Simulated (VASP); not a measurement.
# C in VASP: a series of runs

Runs on C. Level: PBE. Tasks: single point.

Program: VASP 6.6.1. These are calculated values, not measurements. Logs are shortened: lines on timing, memory, paths and dates and some standing lists are left out, and cuts for length are marked.

## Step 1: The cell of the first run

The cell holds a slab with vacuum, 2 atoms: a = 2.460 Å, b = 2.460 Å, c = 20.000 Å, α = 90.00°, β = 90.00°, γ = 60.00°.

## Step 2: Single point, PBE

INCAR reads:

```
  PREC = Accurate
  ENCUT = 520
  EDIFF = 1E-6
  ISMEAR = 0
  SIGMA = 0.05
  LREAL = False
  LASPH = True
  NELM = 120
  ALGO = Normal
  ISIF = 2
  LWAVE = False
  LCHARG = False
  LDIPOL = True
  IDIPOL = 3
  DIPOL = 0.5 0.5 0.500
  GGA = PE
  NBANDS = 11
  GGA_COMPAT = False
  NELMDL = -8
```

KPOINTS reads:

```
Automatic mesh
0
Gamma
  15 15 1
```

POSCAR reads:

```
C
1.0
    2.4599999980      0.0000000000      0.0000000000
    1.2299999990      2.1304224920      0.0000000000
    0.0000000000      0.0000000000     20.0000084310
C
2
Direct
    0.0000000000      0.0000000000      0.4999998946
    0.6666666667      0.6666666667      0.5000001054
```

Potentials or basis: VASP PAW PBE potentials, release 64 (C).

Run with:

```bash
cat potpaw_PBE.64/C/POTCAR > POTCAR
mpirun -np 1 vasp_std > vasp.out
```

OUTCAR:

```text
PREC = Accurate
   ENCUT = 520
   EDIFF = 1E-6
   ISMEAR = 0
   LREAL = False
   LASPH = True
   NELM = 120
   ISIF = 2
   GGA = PE
   NELMDL = -8

 ion  position               nearest neighbor table
   1  0.000  0.000  0.500-   2 1.42   2 1.42   2 1.42
   2  0.667  0.667  0.500-   1 1.42   1 1.42   1 1.42

  LATTYP: Found a hexagonal cell.
 ALAT       =     2.4599999984
 C/A-ratio  =     8.1300847334

  Lattice vectors:

 A1 = (  -1.2299999990,  -2.1304224920,   0.0000000000)
 A2 = (   2.4599999980,   0.0000000000,   0.0000000000)
 A3 = (   0.0000000000,   0.0000000000,  20.0000084310)

Analysis of symmetry for initial positions (statically):
=====================================================================
 Subroutine PRICEL returns:
 Original cell was already a primitive cell.

 Routine SETGRP: Setting up the symmetry group for a
 hexagonal supercell.

 Subroutine GETGRP returns: Found 24 space group operations
 (whereof 12 operations were pure point group operations)
 out of a pool of 24 trial point group operations.

The static configuration has the point symmetry D_3h.
 The point group associated with its full space group is D_6h.

Analysis of symmetry for dynamics (positions and initial velocities):
=====================================================================
 Subroutine PRICEL returns:
 Original cell was already a primitive cell.

 Routine SETGRP: Setting up the symmetry group for a
 hexagonal supercell.

 Subroutine GETGRP returns: Found 24 space group operations
 (whereof 12 operations were pure point group operations)
 out of a pool of 24 trial point group operations.

The dynamic configuration has the point symmetry D_3h.
 The point group associated with its full space group is D_6h.

 Subroutine INISYM returns: Found 24 space group operations
 (whereof 12 operations are pure point group operations),
 and found     1 'primitive' translations

----------------------------------------------------------------------------------------

                                     Primitive cell

  volume of cell :     104.8168

  direct lattice vectors                    reciprocal lattice vectors
     2.459999998  0.000000000  0.000000000     0.406504065 -0.234695232  0.000000000
     1.229999999  2.130422492  0.000000000     0.000000000  0.469390463  0.000000000
     0.000000000  0.000000000 20.000008431     0.000000000  0.000000000  0.049999979

  length of vectors
     2.459999998  2.459999998 20.000008431     0.469390463  0.469390463  0.049999979

  position of ions in fractional coordinates (direct lattice)
     0.000000000  0.000000000  0.499999895
     0.666666667  0.666666667  0.500000105

  ion indices of the primitive-cell ions
   primitive index   ion index
                 1           1
                 2           2

----------------------------------------------------------------------------------------

 KPOINTS: Automatic mesh

Automatic generation of k-mesh.
 Grid dimensions read from file:
 generate k-points for:   15   15    1

 Generating k-lattice:

  Cartesian coordinates                     Fractional coordinates (reciprocal lattice)
     0.027100271 -0.015646349  0.000000000     0.066666667  0.000000000  0.000000000
     0.000000000  0.031292698  0.000000000     0.000000000  0.066666667  0.000000000
     0.000000000  0.000000000  0.049999979     0.000000000  0.000000000  1.000000000

  Length of vectors
     0.031292698  0.031292698  0.049999979

  Shift w.r.t. Gamma in fractional coordinates (k-lattice)
     0.000000000  0.000000000  0.000000000

 Subroutine IBZKPT returns following result:
 ===========================================

 Found     27 irreducible k-points:

 Following reciprocal coordinates:
            Coordinates               Weight
  0.000000  0.000000  0.000000      1.000000
  0.066667  0.000000  0.000000      6.000000
  0.133333  0.000000  0.000000      6.000000
  0.200000  0.000000  0.000000      6.000000
  0.266667  0.000000  0.000000      6.000000
  0.333333  0.000000  0.000000      6.000000
[... 16 lines left out ...]
 -0.466667  0.200000  0.000000     12.000000
 -0.400000  0.200000  0.000000      6.000000
 [... further k-points ...]
   k-points           NKPTS =     27   k-points in BZ     NKDIM =     27   number of bands    NBANDS=     11
   number of dos      NEDOS =    301   number of ions     NIONS =      2
   total plane-waves  NPLWV =  48600
   dimension x,y,z NGX =    18 NGY =   18 NGZ =  150
   dimension x,y,z NGXF=    36 NGYF=   36 NGZF=  300
   ions per type =               2
   NGX,Y,Z   is equivalent  to a cutoff of  12.16, 12.16, 12.47 a.u.
   NGXF,Y,Z  is equivalent  to a cutoff of  24.33, 24.33, 24.94 a.u.
 SYSTEM =  unknown system
   PREC   = accura    normal or accurate (medium, high low for compatibility)
   ISTART =      0    job   : 0-new  1-cont  2-samecut
   ICHARG =      2    charge: 1-file 2-atom 10-const
   ISPIN  =      1    spin polarized calculation?
   LNONCOLLINEAR =      F non collinear calculations
   LSORBIT =      F    spin-orbit coupling
   LASPH  =      T    aspherical Exc in radial PAW
   ENCUT  =  520.0 eV  38.22 Ry    6.18 a.u.   4.57  4.57 37.19*2*pi/ulx,y,z
   NELM   =    120;   NELMIN=  2; NELMDL= -8     # of ELM steps
   EDIFF  = 0.1E-05   stopping-criterion for ELM
   LREAL  =      F    real-space projection
   EDIFFG = 0.1E-04   stopping-criterion for IOM
   NSW    =      0    number of steps for IOM
   IBRION =     -1    ionic relax: 0-MD 1-quasi-New 2-CG
   NFREE  =      0    steps in history (QN), initial steepest desc. (CG)
   ISIF   =      2    stress and relaxation
   ISYM   =      2    0-nonsym 1-usesym 2-fastsym
   POTIM  = 0.5000    time-step for ionic-motion
   TEBEG  =    0.0;   TEEND  =   0.0 temperature during run
   PSTRESS=    0.0 pullay stress
   NELECT =       8.0000    total number of electrons
   NUPDOWN=      -1.0000    fix difference up-down
   EMIN   =  10.00;   EMAX   =-10.00  energy-range for DOS
   EFERMI =   0.00;   METHOD = LEGACY
   ISMEAR =     0;   SIGMA  =   0.05  broadening in eV -4-tet -1-fermi 0-gaus
   EFERMI_NEDOS =   21; number of points for ismear=-14 and -15
   IALGO  =     38    algorithm
   IMIX   =      4    mixing-type and parameters
     AMIX     =   0.40;   BMIX     =  1.00
     AMIX_MAG =   1.60;   BMIX_MAG =  1.00
  volume/ion in A,a.u.               =      52.41       353.67
  Fermi-wavevector in a.u.,A,eV,Ry     =   0.694429  1.312280  6.561159  0.482232
  Thomas-Fermi vector in A             =   1.776920
   LORBIT       =      0    0 simple, 1 ext, 2 COOP (PROOUT), +10 PAW based schemes
   GGA     = PE    functional components
   LHFCALC =     F    Hartree Fock is set to
   AEXX    =    0.0000 exact exchange contribution
   IVDW    =     0    specifies the selected vdW correction
   LEPSILON=     F    determine dielectric tensor
   LRPA    =     F    only Hartree local field effects (RPA)
 non-spin polarized calculation
 Gauss-broadening in eV      SIGMA  =   0.05
  energy-cutoff  :      520.00
  volume of cell :      104.82
 maximum number of plane-waves:      2862
   NGX =  9   NGY =  9   NGZ = 75

 number of electron       7.9999997 magnetization

 dipolmoment           0.000000      0.000000     -0.000008 electrons x Angstroem

 Free energy of the ion-electron system (eV)
  ---------------------------------------------------
  ext. energy  EPLUGINS =         0.00000000
  ---------------------------------------------------
  free energy    TOTEN  =       -18.44710392 eV

  energy without entropy =      -18.44660242  energy(sigma->0) =      -18.44685317

 E-fermi :  -2.7178     XC(G=0):  -2.1699

 val. band max:       -2.7178297759   @ k =  -0.3333   0.3333   0.0000
 cond. band min:      -2.7178080596   @ k =  -0.3333   0.3333   0.0000
 fundamental gap:      0.0000217163
 Fermi energy:        -2.7178189179

 k-point     1 :       0.0000    0.0000    0.0000
  band No.  band energies     occupation
      1     -22.2990      2.00000
      2     -10.3843      2.00000
      3      -5.7611      2.00000
      4      -5.7611      2.00000
      5       0.5208      0.00000
      6       1.3181      0.00000
      7       1.6660      0.00000
      8       2.5933      0.00000
      9       3.0285      0.00000
     10       4.7176      0.00000
     11       5.3298      0.00000

 k-point     2 :       0.0667    0.0000    0.0000
  band No.  band energies     occupation
      1     -22.1935      2.00000
      2     -10.2582      2.00000
      3      -6.1865      2.00000
      4      -5.9848      2.00000
      5       0.6640      0.00000
      6       1.4632      0.00000
      7       1.8128      0.00000
      8       2.7389      0.00000
      9       3.1736      0.00000
     10       5.4594      0.00000
     11       5.7028      0.00000

 k-point     3 :       0.1333    0.0000    0.0000
  band No.  band energies     occupation
      1     -21.8778      2.00000
      2      -9.8818      2.00000
      3      -7.3173      2.00000
      4      -6.5516      2.00000
      5       1.0936      0.00000
      6       1.8981      0.00000
      7       2.2534      0.00000
      8       3.1750      0.00000
      9       3.6089      0.00000
     10       5.2897      0.00000
     11       5.6662      0.00000
[... 267 lines left out ...]
 k-point    23 :      -0.4667    0.2000    0.0000
  band No.  band energies     occupation
      1     -17.3530      2.00000
      2     -14.3948      2.00000
      3     -11.4626      2.00000
      4      -4.8813      2.00000
      5      -0.6714      0.00000
      6       7.4474      0.00000
      7       7.9868      0.00000
      8       8.2513      0.00000
      9       8.8589      0.00000
     10       9.3238      0.00000
     11      10.1192      0.00000

 k-point    24 :      -0.4000    0.2000    0.0000
  band No.  band energies     occupation
      1     -16.4162      2.00000
      2     -15.4417      2.00000
      3     -11.5954      2.00000
      4      -4.2283      2.00000
      5      -1.4139      0.00000
      6       8.1711      0.00000
      7       8.6263      0.00000
      8       9.2086      0.00000
      9       9.4352      0.00000
     10      10.4424      0.00000
     11      10.8937      0.00000

 [... further k-points ...]

------------------------ aborting loop because EDIFF is reached ----------------------------------------

 vacuum level on the upper side and lower side of the slab       (xc-potential included)        -0.127        -0.127

  FORCE on cell =-STRESS in cart. coord.  units (eV):
  Direction    XX          YY          ZZ          XY          YZ          ZX
  --------------------------------------------------------------------------------------
  -------------------------------------------------------------------------------------
  Total        0.4425072      0.4425072     -0.0109664     -0.0000000      0.0000000     -0.0000000
  in kB        6.7639431      6.7639431     -0.1676264     -0.0000000      0.0000000     -0.0000000
  external PRESSURE =       4.4534199 kB  Pullay stress =       0.0000000 kB

 VOLUME and BASIS-vectors are now :
 -----------------------------------------------------------------------------
  energy-cutoff  :      520.00
  volume of cell :      104.82
      direct lattice vectors                 reciprocal lattice vectors
     2.459999998  0.000000000  0.000000000     0.406504065 -0.234695232  0.000000000
     1.229999999  2.130422492  0.000000000     0.000000000  0.469390463  0.000000000
     0.000000000  0.000000000 20.000008431     0.000000000  0.000000000  0.049999979

 POSITION                                       TOTAL-FORCE (eV/Angst)
 -----------------------------------------------------------------------------------
      0.00000      0.00000     10.00000         0.000000      0.000000      0.000000
      2.46000      1.42028     10.00001        -0.000000     -0.000000      0.000000
 -----------------------------------------------------------------------------------
    total drift:                               -0.000000     -0.000000     -0.001890

  FREE ENERGIE OF THE ION-ELECTRON SYSTEM (eV)
  ---------------------------------------------------
  free  energy   TOTEN  =       -18.4471039230 eV

  energy  without entropy=      -18.4466024211  energy(sigma->0) =      -18.44685317

 vacuum level on the upper side and lower side of the slab         1.427         1.428
```

It took 70 s on 1 thread of Intel Xeon 8481C, shared host; peak memory 0.2 GiB.

What came out:

| Quantity | Value |
| --- | --- |
| Free energy | -18.4471 eV |
| Band gap on the k mesh | zero (filled and empty bands touch) |

## Step 3: Single point, PBE

This run uses another cell than the first one.

INCAR reads:

```
SYSTEM = C
PREC = Accurate
ENCUT = 520
EDIFF = 1E-6
ISMEAR = 0
SIGMA = 0.05
LREAL = .FALSE.
LASPH = .TRUE.
NELM = 120
ALGO = Normal
ISIF = 2
LWAVE = .FALSE.
LCHARG = .TRUE.
LDIPOL = .TRUE.
IDIPOL = 3
DIPOL = 0.5 0.5 0.420
GGA = PE
LELF = .TRUE.
LVHAR = .TRUE.
LVACPOTAV = .TRUE.
NBANDS = 11
GGA_COMPAT = .FALSE.
NELMDL = -8
```

KPOINTS reads:

```
Automatic mesh
0
G
  15 15 1
  0 0 0
```

POSCAR reads:

```
C
1.0
    2.4599999981      0.0000000000      0.0000000000
    1.2299999990      2.1304224917      0.0000000000
    0.0000000000      0.0000000000     23.8356666764
C
2
Direct
    0.0000000000      0.0000000000      0.4202874359
    0.6666666667      0.6666666667      0.4202876127
```

Potentials or basis: VASP PAW PBE potentials, release 64 (C).

Run with:

```bash
cat potpaw_PBE.64/C/POTCAR > POTCAR
mpirun -np 1 vasp_std > vasp.out
```

OUTCAR:

```text
SYSTEM = C
   PREC = Accurate
   ENCUT = 520
   EDIFF = 1E-6
   ISMEAR = 0
   LREAL = .FALSE.
   LASPH = .TRUE.
   NELM = 120
   ISIF = 2
   GGA = PE
   NELMDL = -8

 ion  position               nearest neighbor table
   1  0.000  0.000  0.420-   2 1.42   2 1.42   2 1.42
   2  0.667  0.667  0.420-   1 1.42   1 1.42   1 1.42

  LATTYP: Found a hexagonal cell.
 ALAT       =     2.4599999981
 C/A-ratio  =     9.6892954044

  Lattice vectors:

[... 521 lines left out ...]
      7       8.3838      0.00000
      8       8.9660      0.00000
      9       9.1928      0.00000
     10      10.1894      0.00000
     11      10.5951      0.00000

 [... further k-points ...]
[... 5 lines left out ...]
  --------------------------------------------------------------------------------------
  -------------------------------------------------------------------------------------
  Total        0.4423845      0.4423845     -0.0107903     -0.0000000      0.0000000      0.0000000
  in kB        5.6739083      5.6739083     -0.1383940     -0.0000000      0.0000000      0.0000000
  external PRESSURE =       3.7364742 kB  Pullay stress =       0.0000000 kB

 VOLUME and BASIS-vectors are now :
 -----------------------------------------------------------------------------
  energy-cutoff  :      520.00
  volume of cell :      124.92
      direct lattice vectors                 reciprocal lattice vectors
     2.459999998  0.000000000  0.000000000     0.406504065 -0.234695232  0.000000000
     1.229999999  2.130422492  0.000000000     0.000000000  0.469390463  0.000000000
     0.000000000  0.000000000 23.835666676     0.000000000  0.000000000  0.041953935

 POSITION                                       TOTAL-FORCE (eV/Angst)
 -----------------------------------------------------------------------------------
      0.00000      0.00000     10.01783         0.000000      0.000000      0.000000
      2.46000      1.42028     10.01784        -0.000000     -0.000000     -0.000000
 -----------------------------------------------------------------------------------
    total drift:                                0.000000      0.000000     -0.003773

  FREE ENERGIE OF THE ION-ELECTRON SYSTEM (eV)
  ---------------------------------------------------
  free  energy   TOTEN  =       -18.4471637874 eV

  energy  without entropy=      -18.4466622856  energy(sigma->0) =      -18.44691304

 vacuum level on the upper side and lower side of the slab         1.263         1.264
```

stdout:

```text
POSCAR found type information on POSCAR C
 POSCAR found :  1 types and       2 ions
 scaLAPACK will be used
 LDA part: xc-table for (Slater+PW92), standard interpolation
 POSCAR, INCAR and KPOINTS ok, starting setup
 FFT: planning ... GRIDC
 FFT: planning ... GRID_SOFT
 FFT: planning ... GRID
 WAVECAR not read
 entering main loop
 -----------------------------------------------------------------------------
|                                                                             |
|           W    W    AA    RRRRR   N    N  II  N    N   GGGG   !!!           |
|           W    W   A  A   R    R  NN   N  II  NN   N  G    G  !!!           |
|           W    W  A    A  R    R  N N  N  II  N N  N  G       !!!           |
|           W WW W  AAAAAA  RRRRR   N  N N  II  N  N N  G  GGG   !            |
|           WW  WW  A    A  R   R   N   NN  II  N   NN  G    G                |
|           W    W  A    A  R    R  N    N  II  N    N   GGGG   !!!           |
|                                                                             |
|     Did not find any points to average over, which means that no vacuum     |
|     field-free region was found. Please increase the size of  your cell     |
|     in the dimension of the dipole correction to obtain accurate            |
|     workfunction values.                                                    |
|                                                                             |
 -----------------------------------------------------------------------------
```

Wall time 62 s (1 thread of Intel Xeon (Emerald Rapids), shared host); peak memory 0.22 GiB.

What came out:

| Quantity | Value |
| --- | --- |
| Free energy | -18.4472 eV |
| Band gap on the k mesh | zero (filled and empty bands touch) |
